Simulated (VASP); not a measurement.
# Ti6C in VASP: relaxation of the atoms with PBE

Aim: the relaxation of the atoms of Ti6C with PBE.

Program: VASP 6.6.1. These are calculated values, not measurements. Logs are shortened: lines on timing, memory, paths and dates and some standing lists are left out, and cuts for length are marked.

## Step 1: The cell of the first run

The cell holds a slab with vacuum, 7 atoms: a = 2.832 Å, b = 4.579 Å, c = 22.051 Å, α = 90.00°, β = 90.00°, γ = 90.00°.

## Step 2: Relaxation of the atoms, PBE

Contents of INCAR:

```
SYSTEM = Ti6C
PREC = Accurate
ENCUT = 520
EDIFF = 1E-7
ISMEAR = 0
SIGMA = 0.1
LREAL = .FALSE.
LASPH = .TRUE.
NELM = 120
ALGO = Normal
ISIF = 2
LWAVE = .FALSE.
LCHARG = .FALSE.
LDIPOL = .TRUE.
IDIPOL = 3
DIPOL = 0.5 0.5 0.364
GGA = PE
IBRION = 2
NSW = 36
EDIFFG = -0.025
GGA_COMPAT = .FALSE.
NELMIN = 4
NELMDL = -8
KPAR = 4
```

Contents of KPOINTS:

```
regular mesh
0
G
  9 6 1
  0 0 0
```

Contents of POSCAR:

```
Ti6C
1.0
    2.8319727860      0.0000000000      0.0000000000
    0.0000000000      4.5793473380      0.0000000000
    0.0000000000      0.0000000000     22.0506909065
Ti C
6 1
Selective dynamics
Direct
    0.5000000000      0.0000000000      0.1814002118  F F F
    0.0000000000      0.5000000000      0.2413504290  F F F
    0.5000000000      0.0000000000      0.3013006462  F F F
    0.5000000000      0.5000000000      0.3625816208  F F F
    0.0000000000      0.0000000000      0.4208167734  F F F
    0.5000000000      0.5000000000      0.4784743912  F F F
    0.6666666667      0.6000000000      0.5591974854  F F T
```

Potentials or basis: VASP PAW PBE potentials, release 64 (Ti_sv, C).

Launch:

```sh
$ cat potpaw_PBE.64/Ti_sv/POTCAR potpaw_PBE.64/C/POTCAR > POTCAR
$ mpirun -np 4 vasp_std > vasp.out
```

OUTCAR:

```text
SYSTEM = Ti6C
   PREC = Accurate
   ENCUT = 520
   EDIFF = 1E-7
   ISMEAR = 0
   LREAL = .FALSE.
   LASPH = .TRUE.
   NELM = 120
   ISIF = 2
   GGA = PE
   IBRION = 2
   NSW = 36
   EDIFFG = -0.025
   NELMIN = 4
   NELMDL = -8

 ion  position               nearest neighbor table
   1  0.500  0.000  0.181-   3 2.64
   2  0.000  0.500  0.241-
   3  0.500  0.000  0.301-   1 2.64   4 2.66   4 2.66
   4  0.500  0.500  0.363-   6 2.56   3 2.66   3 2.66
   5  0.000  0.000  0.421-
   6  0.500  0.500  0.478-   7 1.90   4 2.56
   7  0.667  0.600  0.559-   6 1.90

  LATTYP: Found a simple orthorhombic cell.
 ALAT       =     2.8319727860
 B/A-ratio  =     1.6170167173
 C/A-ratio  =     7.7863357358

  Lattice vectors:

 A1 = (   2.8319727860,   0.0000000000,   0.0000000000)
 A2 = (   0.0000000000,   4.5793473380,   0.0000000000)
 A3 = (   0.0000000000,   0.0000000000,  22.0506909065)

Analysis of symmetry for initial positions (statically):
=====================================================================
 Subroutine PRICEL returns:
 Original cell was already a primitive cell.

 Routine SETGRP: Setting up the symmetry group for a
 simple orthorhombic supercell.

 Subroutine GETGRP returns: Found  1 space group operations
 (whereof  1 operations were pure point group operations)
 out of a pool of  8 trial point group operations.

The static configuration has the point symmetry C_1 .

Analysis of symmetry for dynamics (positions and initial velocities):
=====================================================================
 Subroutine PRICEL returns:
 Original cell was already a primitive cell.

 Routine SETGRP: Setting up the symmetry group for a
 simple orthorhombic supercell.

 Subroutine GETGRP returns: Found  1 space group operations
 (whereof  1 operations were pure point group operations)
 out of a pool of  8 trial point group operations.

The dynamic configuration has the point symmetry C_1 .

Analysis of constrained symmetry for selective dynamics:
=====================================================================
 Subroutine PRICEL returns:
 Original cell was already a primitive cell.

 Routine SETGRP: Setting up the symmetry group for a
 simple orthorhombic supercell.

 Subroutine GETGRP returns: Found  1 space group operations
 (whereof  1 operations were pure point group operations)
 out of a pool of  8 trial point group operations.

The constrained configuration has the point symmetry C_1 .

 Subroutine INISYM returns: Found  1 space group operations
 (whereof  1 operations are pure point group operations),
 and found     1 'primitive' translations

----------------------------------------------------------------------------------------

                                     Primitive cell

  volume of cell :     285.9663

  direct lattice vectors                    reciprocal lattice vectors
     2.831972786  0.000000000  0.000000000     0.353110738  0.000000000  0.000000000
     0.000000000  4.579347338  0.000000000     0.000000000  0.218371730  0.000000000
     0.000000000  0.000000000 22.050690907     0.000000000  0.000000000  0.045350053

  length of vectors
     2.831972786  4.579347338 22.050690907     0.353110738  0.218371730  0.045350053

  position of ions in fractional coordinates (direct lattice)
     0.500000000  0.000000000  0.181400212
     0.000000000  0.500000000  0.241350429
     0.500000000  0.000000000  0.301300646
     0.500000000  0.500000000  0.362581621
     0.000000000  0.000000000  0.420816773
     0.500000000  0.500000000  0.478474391
     0.666666667  0.600000000  0.559197485

  ion indices of the primitive-cell ions
   primitive index   ion index
                 1           1
                 2           2
                 3           3
                 4           4
                 5           5
                 6           6
                 7           7

----------------------------------------------------------------------------------------

 KPOINTS: regular mesh

Automatic generation of k-mesh.
 Grid dimensions read from file:
 generate k-points for:    9    6    1

 Generating k-lattice:

  Cartesian coordinates                     Fractional coordinates (reciprocal lattice)
     0.039234526  0.000000000  0.000000000     0.111111111  0.000000000  0.000000000
     0.000000000  0.036395288  0.000000000     0.000000000  0.166666667  0.000000000
     0.000000000  0.000000000  0.045350053     0.000000000  0.000000000  1.000000000

  Length of vectors
     0.039234526  0.036395288  0.045350053

  Shift w.r.t. Gamma in fractional coordinates (k-lattice)
     0.000000000  0.000000000  0.000000000

 Subroutine IBZKPT returns following result:
 ===========================================

 Found     28 irreducible k-points:

 Following reciprocal coordinates:
            Coordinates               Weight
  0.000000  0.000000  0.000000      1.000000
  0.111111  0.000000  0.000000      2.000000
  0.222222  0.000000  0.000000      2.000000
  0.333333  0.000000  0.000000      2.000000
  0.444444  0.000000  0.000000      2.000000
  0.000000  0.166667  0.000000      2.000000
[... 16 lines left out ...]
  0.444444 -0.333333  0.000000      2.000000
  0.000000  0.500000  0.000000      1.000000
 [... further k-points ...]
   k-points           NKPTS =     28   k-points in BZ     NKDIM =     28   number of bands    NBANDS=     45
   number of dos      NEDOS =    301   number of ions     NIONS =      7
   total plane-waves  NPLWV = 145152
   dimension x,y,z NGX =    24 NGY =   36 NGZ =  168
   dimension x,y,z NGXF=    48 NGYF=   72 NGZF=  336
   ions per type =               6   1
   NGX,Y,Z   is equivalent  to a cutoff of  14.09, 13.07, 12.67 a.u.
   NGXF,Y,Z  is equivalent  to a cutoff of  28.18, 26.14, 25.33 a.u.
 SYSTEM =  Ti6C
   PREC   = accura    normal or accurate (medium, high low for compatibility)
   ISTART =      0    job   : 0-new  1-cont  2-samecut
   ICHARG =      2    charge: 1-file 2-atom 10-const
   ISPIN  =      1    spin polarized calculation?
   LNONCOLLINEAR =      F non collinear calculations
   LSORBIT =      F    spin-orbit coupling
   LASPH  =      T    aspherical Exc in radial PAW
   ENCUT  =  520.0 eV  38.22 Ry    6.18 a.u.   5.27  8.51 41.00*2*pi/ulx,y,z
   NELM   =    120;   NELMIN=  4; NELMDL= -8     # of ELM steps
   EDIFF  = 0.1E-06   stopping-criterion for ELM
   LREAL  =      F    real-space projection
   EDIFFG = -.3E-01   stopping-criterion for IOM
   NSW    =     36    number of steps for IOM
   IBRION =      2    ionic relax: 0-MD 1-quasi-New 2-CG
   NFREE  =      1    steps in history (QN), initial steepest desc. (CG)
   ISIF   =      2    stress and relaxation
   ISYM   =      2    0-nonsym 1-usesym 2-fastsym
   POTIM  = 0.5000    time-step for ionic-motion
   TEBEG  =    0.0;   TEEND  =   0.0 temperature during run
   PSTRESS=    0.0 pullay stress
   NELECT =      76.0000    total number of electrons
   NUPDOWN=      -1.0000    fix difference up-down
   EMIN   =  10.00;   EMAX   =-10.00  energy-range for DOS
   EFERMI =   0.00;   METHOD = LEGACY
   ISMEAR =     0;   SIGMA  =   0.10  broadening in eV -4-tet -1-fermi 0-gaus
   EFERMI_NEDOS =   21; number of points for ismear=-14 and -15
   IALGO  =     38    algorithm
   IMIX   =      4    mixing-type and parameters
     AMIX     =   0.40;   BMIX     =  1.00
     AMIX_MAG =   1.60;   BMIX_MAG =  1.00
  volume/ion in A,a.u.               =      40.85       275.69
  Fermi-wavevector in a.u.,A,eV,Ry     =   1.052546  1.989023 15.073256  1.107853
  Thomas-Fermi vector in A             =   2.187633
   LORBIT       =      0    0 simple, 1 ext, 2 COOP (PROOUT), +10 PAW based schemes
   GGA     = PE    functional components
   LHFCALC =     F    Hartree Fock is set to
   AEXX    =    0.0000 exact exchange contribution
   IVDW    =     0    specifies the selected vdW correction
   LEPSILON=     F    determine dielectric tensor
   LRPA    =     F    only Hartree local field effects (RPA)
 conjugate gradient relaxation of ions
 non-spin polarized calculation
 Gauss-broadening in eV      SIGMA  =   0.10
  energy-cutoff  :      520.00
  volume of cell :      285.97
 maximum number of plane-waves:      7748
 NGX is ok and might be reduce to    24

 dipolmoment           0.000000      0.000000     -0.109420 electrons x Angstroem

--------------------------------------- Ionic step        1  -------------------------------------------

 number of electron      75.9999999 magnetization

 Free energy of the ion-electron system (eV)
  ---------------------------------------------------
  ext. energy  EPLUGINS =         0.00000000
  ---------------------------------------------------
  free energy    TOTEN  =       -48.49002713 eV

  energy without entropy =      -48.43371414  energy(sigma->0) =      -48.46187064

------------------------ aborting loop because EDIFF is reached ----------------------------------------

  FORCE on cell =-STRESS in cart. coord.  units (eV):
  Direction    XX          YY          ZZ          XY          YZ          ZX
  --------------------------------------------------------------------------------------
  -------------------------------------------------------------------------------------
  Total       -2.5886756     -4.1459110     -2.6011072      0.1703703      0.4706504      2.0338183
  in kB      -14.5035176    -23.2282071    -14.5731678      0.9545301      2.6369028     11.3948308
  external PRESSURE =     -17.4349642 kB  Pullay stress =       0.0000000 kB
[... 69 lines left out ...]
--------------------------------------- Ionic step        3  -------------------------------------------

 number of electron      75.9999999 magnetization

 dipolmoment           0.000000      0.000000      0.238726 electrons x Angstroem

 Free energy of the ion-electron system (eV)
  ---------------------------------------------------
  ext. energy  EPLUGINS =         0.00000000
  ---------------------------------------------------
  free energy    TOTEN  =       -48.52568785 eV

  energy without entropy =      -48.47017514  energy(sigma->0) =      -48.49793149

 E-fermi :   0.0668     XC(G=0):  -5.5246

 val. band max:        0.0577222768   @ k =   0.3333   0.5000   0.0000
 cond. band min:       0.0786375975   @ k =   0.2222   0.3333   0.0000
 fundamental gap:      0.0209153206
 Fermi energy:         0.0668451892

 k-point     1 :       0.0000    0.0000    0.0000
  band No.  band energies     occupation
      1     -56.8950      2.00000
      2     -56.8031      2.00000
      3     -56.7771      2.00000
      4     -56.5196      2.00000
      5     -56.4139      2.00000
      6     -55.8940      2.00000
[... 1141 lines left out ...]
     44       1.1112      0.00000
     45       1.3061      0.00000

 [... further k-points ...]

------------------------ aborting loop because EDIFF is reached ----------------------------------------

 vacuum level on the upper side and lower side of the slab       (xc-potential included)         1.496        -1.799

  FORCE on cell =-STRESS in cart. coord.  units (eV):
  Direction    XX          YY          ZZ          XY          YZ          ZX
  --------------------------------------------------------------------------------------
  -------------------------------------------------------------------------------------
  Total       -2.0558844     -3.8361889     -1.0058864      0.2853261      0.9515211      2.6996778
  in kB      -11.5184600    -21.4929339     -5.6356586      1.5985906      5.3310673     15.1254275
  external PRESSURE =     -12.8823509 kB  Pullay stress =       0.0000000 kB
[... 22 lines left out ...]
  FREE ENERGIE OF THE ION-ELECTRON SYSTEM (eV)
  ---------------------------------------------------
  free  energy   TOTEN  =       -48.5256878474 eV

  energy  without entropy=      -48.4701751360  energy(sigma->0) =      -48.49793149

 reached required accuracy - stopping structural energy minimisation

 vacuum level on the upper side and lower side of the slab         6.705         3.321
```

Run time: 7.7 min. Hardware: 4 MPI ranks of Intel Xeon Platinum 8488C (Sapphire Rapids), shared host; peak memory 0.57 GiB.

Results:

```yaml
Free_energy: -48.5257 eV
Energy_gained_by_relaxing: 5.1 meV/atom
Ionic_steps: 3
Band_gap_on_the_k_mesh: zero (bands 38 and 39 overlap by 0.26 eV)
```

The path:
```
step  energy change (eV)  largest force on free atoms (eV/Å)  pressure (GPa)
   1              0.0000                              0.8554           -1.74
   2             -0.0271                              0.4443           -1.52
   3             -0.0357                              0.0032           -1.29
```

Final structure:
```
Ti C
1.0
     2.83197    0.00000    0.00000
     0.00000    4.57935    0.00000
     0.00000    0.00000   22.05069
Ti C
6 1
Direct
  0.50000 0.00000 0.18140
  0.00000 0.50000 0.24135
  0.50000 0.00000 0.30130
  0.50000 0.50000 0.36258
  0.00000 0.00000 0.42082
  0.50000 0.50000 0.47847
  0.66667 0.60000 0.55561
```

The gap in the log of VASP goes by the Fermi energy; the results here count the filled bands.